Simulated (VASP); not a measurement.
# Sb2Pt (Pa-3) in VASP: electric field gradients with PBE+U

Aim: the electric field gradients of Sb2Pt with PBE+U.

Everything below comes from runs of VASP 6.6.1. Logs are shortened: lines on timing, memory, paths and dates and some standing lists are left out, and cuts for length are marked.

**1. The cell of the first run**

It takes space group Pa-3 (No. 205, cubic). The conventional cell has a = 6.440 Å, b = 6.440 Å, c = 6.440 Å, α = 90.00°, β = 90.00°, γ = 90.00°. Sb (site symmetry 3) has 3 Pt at 2.67 Å and 7 Sb at 2.79 to 3.60 Å within 3.7 Å. Within 3.5 Å of Pt (site symmetry -3) lie 6 Sb at 2.67 Å.

**2. Electric field gradients, PBE+U**

The input, INCAR:

```
ALGO     = Normal         # electronic algorithm
EDIFF    = 1E-8           # SCF threshold, eV
ENCUT    = 520            # plane-wave cutoff, eV
GGA      = PE             # functional
ISIF     = 2              # what is computed and relaxed
ISMEAR   = -1             # smearing method
LASPH    = True           # aspherical terms in the spheres
LCHARG   = False          # write CHGCAR
LDAU     = True           # DFT+U
LDAUJ    = 0 0          
LDAUL    = -1 2           # shell
LDAUPRINT= 1            
LDAUTYPE = 2            
LDAUU    = 0 8            # U, eV
LEFG     = True         
LMAXMIX  = 4              # l up to which the mixer works
LREAL    = False          # projectors in reciprocal space
LWAVE    = False          # write WAVECAR
NBANDS   = 52             # bands
NELM     = 150            # most SCF steps
PREC     = Accurate       # precision mode
SIGMA    = 0.05           # smearing width, eV
```

The input, KPOINTS:

```
k-points
0
Gamma
  5 5 5
```

The input, POSCAR:

```
Sb2Pt
1.0
    6.4400000000      0.0000000000      0.0000000000
    0.0000000000      6.4400000000      0.0000000000
    0.0000000000      0.0000000000      6.4400000000
Sb Pt
8 4
Direct
    0.3750000000      0.3750000000      0.3750000000
    0.1250000000      0.6250000000      0.8750000000
    0.8750000000      0.1250000000      0.6250000000
    0.6250000000      0.8750000000      0.1250000000
    0.6250000000      0.6250000000      0.6250000000
    0.8750000000      0.3750000000      0.1250000000
    0.1250000000      0.8750000000      0.3750000000
    0.3750000000      0.1250000000      0.8750000000
    0.0000000000      0.0000000000      0.0000000000
    0.5000000000      0.0000000000      0.5000000000
    0.5000000000      0.5000000000      0.0000000000
    0.0000000000      0.5000000000      0.5000000000
```

Potentials or basis: VASP PAW PBE potentials, release 64 (Sb, Pt).

On the command line:

```sh
$ cat potpaw_PBE.64/Sb/POTCAR potpaw_PBE.64/Pt/POTCAR > POTCAR
$ mpirun -np 1 vasp_std > vasp.out
```

OUTCAR:

```text
EDIFF = 1E-8
   ENCUT = 520
   GGA = PE
   ISIF = 2
   ISMEAR = -1
   LASPH = True
   LREAL = False
   NELM = 150
   PREC = Accurate

 ion  position               nearest neighbor table
   1  0.375  0.375  0.375-  10 2.67  11 2.67  12 2.67   5 2.79   6 3.60   7 3.60   8 3.60   8 3.60
                             7 3.60   6 3.60
   2  0.125  0.625  0.875-   9 2.67  11 2.67  12 2.67   6 2.79   5 3.60   7 3.60   8 3.60   7 3.60
                             8 3.60   5 3.60
   3  0.875  0.125  0.625-   9 2.67  10 2.67  12 2.67   7 2.79   6 3.60   5 3.60   8 3.60   6 3.60
                             5 3.60   8 3.60
   4  0.625  0.875  0.125-   9 2.67  10 2.67  11 2.67   8 2.79   6 3.60   7 3.60   5 3.60   5 3.60
                             6 3.60   7 3.60
   5  0.625  0.625  0.625-  10 2.67  11 2.67  12 2.67   1 2.79   2 3.60   3 3.60   4 3.60   4 3.60
                             3 3.60   2 3.60
   6  0.875  0.375  0.125-   9 2.67  11 2.67  12 2.67   2 2.79   1 3.60   3 3.60   4 3.60   3 3.60
                             4 3.60   1 3.60
   7  0.125  0.875  0.375-   9 2.67  10 2.67  12 2.67   3 2.79   2 3.60   1 3.60   4 3.60   2 3.60
                             1 3.60   4 3.60
   8  0.375  0.125  0.875-   9 2.67  10 2.67  11 2.67   4 2.79   2 3.60   3 3.60   1 3.60   1 3.60
                             2 3.60   3 3.60
   9  0.000  0.000  0.000-   2 2.67   3 2.67   4 2.67   6 2.67   7 2.67   8 2.67
  10  0.500  0.000  0.500-   1 2.67   3 2.67   4 2.67   5 2.67   7 2.67   8 2.67
  11  0.500  0.500  0.000-   1 2.67   2 2.67   4 2.67   5 2.67   6 2.67   8 2.67
  12  0.000  0.500  0.500-   1 2.67   2 2.67   3 2.67   5 2.67   6 2.67   7 2.67

  LATTYP: Found a simple cubic cell.
 ALAT       =     6.4400000000

  Lattice vectors:

 A1 = (   6.4400000000,   0.0000000000,   0.0000000000)
 A2 = (   0.0000000000,   6.4400000000,   0.0000000000)
 A3 = (   0.0000000000,   0.0000000000,   6.4400000000)

Analysis of symmetry for initial positions (statically):
=====================================================================
 Subroutine PRICEL returns:
 Original cell was already a primitive cell.

 Routine SETGRP: Setting up the symmetry group for a
 simple cubic supercell.

 Subroutine GETGRP returns: Found 24 space group operations
 (whereof  6 operations were pure point group operations)
 out of a pool of 48 trial point group operations.

The static configuration has the point symmetry S_6 .
 The point group associated with its full space group is T_h .

Analysis of symmetry for dynamics (positions and initial velocities):
=====================================================================
 Subroutine PRICEL returns:
 Original cell was already a primitive cell.

 Routine SETGRP: Setting up the symmetry group for a
 simple cubic supercell.

 Subroutine GETGRP returns: Found 24 space group operations
 (whereof  6 operations were pure point group operations)
 out of a pool of 48 trial point group operations.

The dynamic configuration has the point symmetry S_6 .
 The point group associated with its full space group is T_h .

 Subroutine INISYM returns: Found 24 space group operations
 (whereof  6 operations are pure point group operations),
 and found     1 'primitive' translations

----------------------------------------------------------------------------------------

                                     Primitive cell

  volume of cell :     267.0900

  direct lattice vectors                    reciprocal lattice vectors
     6.440000000  0.000000000  0.000000000     0.155279503  0.000000000  0.000000000
     0.000000000  6.440000000  0.000000000     0.000000000  0.155279503  0.000000000
     0.000000000  0.000000000  6.440000000     0.000000000  0.000000000  0.155279503

  length of vectors
     6.440000000  6.440000000  6.440000000     0.155279503  0.155279503  0.155279503

  position of ions in fractional coordinates (direct lattice)
     0.375000000  0.375000000  0.375000000
     0.125000000  0.625000000  0.875000000
     0.875000000  0.125000000  0.625000000
[... 252 lines left out ...]
  o =  0.9492  v =  0.0000  0.0000  0.0000  0.0000  0.0000  0.1411  0.4262 -0.6893  0.5673  0.0395      0.0000  0.0000  0.0000  0.0000  0.0000  0.0000  0.0000  0.0000  0.0000  0.0000
  o =  0.9492  v =  0.1411  0.4262 -0.6893  0.5673  0.0395  0.0000  0.0000  0.0000  0.0000  0.0000      0.0000  0.0000  0.0000  0.0000  0.0000  0.0000  0.0000  0.0000  0.0000  0.0000

 number of electron      80.0000002 magnetization

 Free energy of the ion-electron system (eV)
  ---------------------------------------------------
  ext. energy  EPLUGINS =         0.00000000
  ---------------------------------------------------
  free energy    TOTEN  =       -43.66548841 eV

  energy without entropy =      -43.63140268  energy(sigma->0) =      -43.64844554

 E-fermi :   9.0288     XC(G=0): -10.9242

 val. band max:        8.9832523098   @ k =   0.4000   0.4000   0.4000
 cond. band min:       9.0463621295   @ k =   0.2000   0.2000   0.0000
 fundamental gap:      0.0631098197
 Fermi energy:         9.0288080237

 k-point     1 :       0.0000    0.0000    0.0000
  band No.  band energies     occupation
      1      -3.5273      2.00000
      2      -1.6012      2.00000
      3      -1.6012      2.00000
      4      -1.6012      2.00000
      5       0.2471      2.00000
      6       0.2471      2.00000
[... 594 lines left out ...]
     51      12.1405      0.00000
     52      12.1488      0.00000

------------------------ aborting loop because EDIFF is reached ----------------------------------------

  FORCE on cell =-STRESS in cart. coord.  units (eV):
  Direction    XX          YY          ZZ          XY          YZ          ZX
  --------------------------------------------------------------------------------------
  -------------------------------------------------------------------------------------
  Total        2.8234153      2.8234153      2.8234153     -0.0000000     -0.0000000     -0.0000000
  in kB       16.9366591     16.9366591     16.9366591     -0.0000000     -0.0000000     -0.0000000
  external PRESSURE =      16.9366591 kB  Pullay stress =       0.0000000 kB

 VOLUME and BASIS-vectors are now :
 -----------------------------------------------------------------------------
  energy-cutoff  :      520.00
  volume of cell :      267.09
      direct lattice vectors                 reciprocal lattice vectors
     6.440000000  0.000000000  0.000000000     0.155279503  0.000000000  0.000000000
     0.000000000  6.440000000  0.000000000     0.000000000  0.155279503  0.000000000
     0.000000000  0.000000000  6.440000000     0.000000000  0.000000000  0.155279503

 POSITION                                       TOTAL-FORCE (eV/Angst)
 -----------------------------------------------------------------------------------
      2.41500      2.41500      2.41500        -0.317084     -0.317084     -0.317084
      0.80500      4.02500      5.63500         0.317084      0.317084     -0.317084
      5.63500      0.80500      4.02500        -0.317084      0.317084      0.317084
      4.02500      5.63500      0.80500         0.317084     -0.317084      0.317084
      4.02500      4.02500      4.02500         0.317084      0.317084      0.317084
      5.63500      2.41500      0.80500        -0.317084     -0.317084      0.317084
      0.80500      5.63500      2.41500         0.317084     -0.317084     -0.317084
      2.41500      0.80500      5.63500        -0.317084      0.317084     -0.317084
      0.00000      0.00000      0.00000         0.000000     -0.000000     -0.000000
      3.22000      0.00000      3.22000         0.000000     -0.000000     -0.000000
      3.22000      3.22000      0.00000         0.000000     -0.000000     -0.000000
      0.00000      3.22000      3.22000         0.000000     -0.000000     -0.000000
 -----------------------------------------------------------------------------------
    total drift:                                0.000000      0.000000      0.000000

  FREE ENERGIE OF THE ION-ELECTRON SYSTEM (eV)
  ---------------------------------------------------
  free  energy   TOTEN  =       -43.6654884078 eV

  energy  without entropy=      -43.6314026774  energy(sigma->0) =      -43.64844554

 Electric field gradients (V/A^2)
---------------------------------------------------------------------
 ion       V_xx      V_yy      V_zz      V_xy      V_xz      V_yz
---------------------------------------------------------------------
   1      -0.000     0.000    -0.000    -0.430    -0.430    -0.430
   2      -0.000     0.000    -0.000    -0.430     0.430     0.430
   3      -0.000     0.000    -0.000     0.430     0.430    -0.430
   4      -0.000    -0.000    -0.000     0.430    -0.430     0.430
   5      -0.000     0.000    -0.000    -0.430    -0.430    -0.430
   6      -0.000    -0.000    -0.000    -0.430     0.430     0.430
   7      -0.000     0.000    -0.000     0.430     0.430    -0.430
   8      -0.000     0.000    -0.000     0.430    -0.430     0.430
   9       0.000     0.000    -0.000     8.117     8.117     8.117
  10       0.000    -0.000    -0.000     8.117    -8.117    -8.117
  11       0.000    -0.000    -0.000    -8.117    -8.117     8.117
  12       0.000    -0.000    -0.000    -8.117     8.117    -8.117
---------------------------------------------------------------------

 Electric field gradients after diagonalization (V/A^2)
 (convention: |V_zz| > |V_xx| > |V_yy|)
----------------------------------------------------------------------
 ion       V_xx      V_yy      V_zz     asymmetry (V_yy - V_xx)/ V_zz
----------------------------------------------------------------------
   1       0.430     0.430    -0.860       0.000
   2       0.430     0.430    -0.860       0.000
   3       0.430     0.430    -0.860       0.000
   4       0.430     0.430    -0.860       0.000
   5       0.430     0.430    -0.860       0.000
   6       0.430     0.430    -0.860       0.000
   7       0.430     0.430    -0.860       0.000
   8       0.430     0.430    -0.860       0.000
   9      -8.117    -8.117    16.235       0.000
  10      -8.117    -8.117    16.235       0.000
  11      -8.117    -8.117    16.235       0.000
  12      -8.117    -8.117    16.235       0.000
----------------------------------------------------------------------

           NMR quadrupolar parameters

 Cq : quadrupolar parameter    Cq=e*Q*V_zz/h
 eta: asymmetry parameters     (V_yy - V_xx)/ V_zz
 Q  : nuclear electric quadrupole moment in mb (millibarn)
----------------------------------------------------------------------
 ion       Cq(MHz)       eta       Q (mb)
----------------------------------------------------------------------
   1      -0.002       0.000       1.000
   2      -0.002       0.000       1.000
   3      -0.002       0.000       1.000
   4      -0.002       0.000       1.000
   5      -0.002       0.000       1.000
   6      -0.002       0.000       1.000
   7      -0.002       0.000       1.000
   8      -0.002       0.000       1.000
   9       0.039       0.000       1.000
  10       0.039       0.000       1.000
  11       0.039       0.000       1.000
  12       0.039       0.000       1.000
----------------------------------------------------------------------
```

Wall time 3.7 min (1 thread of Intel Xeon 8481C, shared host); peak memory 0.39 GiB.

What came out:

```yaml
Free_energy: -43.6655 eV
Pressure: 1.7 GPa
Band_gap_on_the_k_mesh: zero (bands 40 and 41 overlap by 0.36 eV)
Largest_electric_field_gradient_by_atom: Sb -0.9; Pt +16.2 V/Å²
```

Levels at points of the mesh, in eV from the Fermi level:
```
           k point  band 37  band 38  band 39  band 40  band 41  band 42  band 43  band 44
(0.00, 0.00, 0.00)    -1.66    -0.62    -0.62    -0.62    -0.24    -0.24    -0.24     1.07
```

Electric field gradients, principal values (V/Å²):
```csv
atom,least,middle,greatest (by size)
1 Sb,0.430,0.430,-0.860
2 Sb,0.430,0.430,-0.860
3 Sb,0.430,0.430,-0.860
4 Sb,0.430,0.430,-0.860
5 Sb,0.430,0.430,-0.860
6 Sb,0.430,0.430,-0.860
7 Sb,0.430,0.430,-0.860
8 Sb,0.430,0.430,-0.860
9 Pt,-8.117,-8.117,16.235
10 Pt,-8.117,-8.117,16.235
11 Pt,-8.117,-8.117,16.235
12 Pt,-8.117,-8.117,16.235
```

Eigenvalues of the final occupation matrices:
```
     site  spin  trace               eigenvalues
 site 9 d     1   4.55  0.85 0.85 0.95 0.95 0.95
 site 9 d     2   4.55  0.85 0.85 0.95 0.95 0.95
site 10 d     1   4.55  0.85 0.85 0.95 0.95 0.95
site 10 d     2   4.55  0.85 0.85 0.95 0.95 0.95
site 11 d     1   4.55  0.85 0.85 0.95 0.95 0.95
site 11 d     2   4.55  0.85 0.85 0.95 0.95 0.95
site 12 d     1   4.55  0.85 0.85 0.95 0.95 0.95
site 12 d     2   4.55  0.85 0.85 0.95 0.95 0.95
```

Caveat: without QUAD_EFG the Cq values of the log hold for a quadrupole moment of 1 mb, not for the nuclei; spin-orbit coupling is left out, which moves the levels of the heavy elements; U without spin polarisation on a metal has little footing; the U is typed as a test and isn't derived for this compound.

The gap in the log of VASP goes by the Fermi energy; the results here count the filled bands.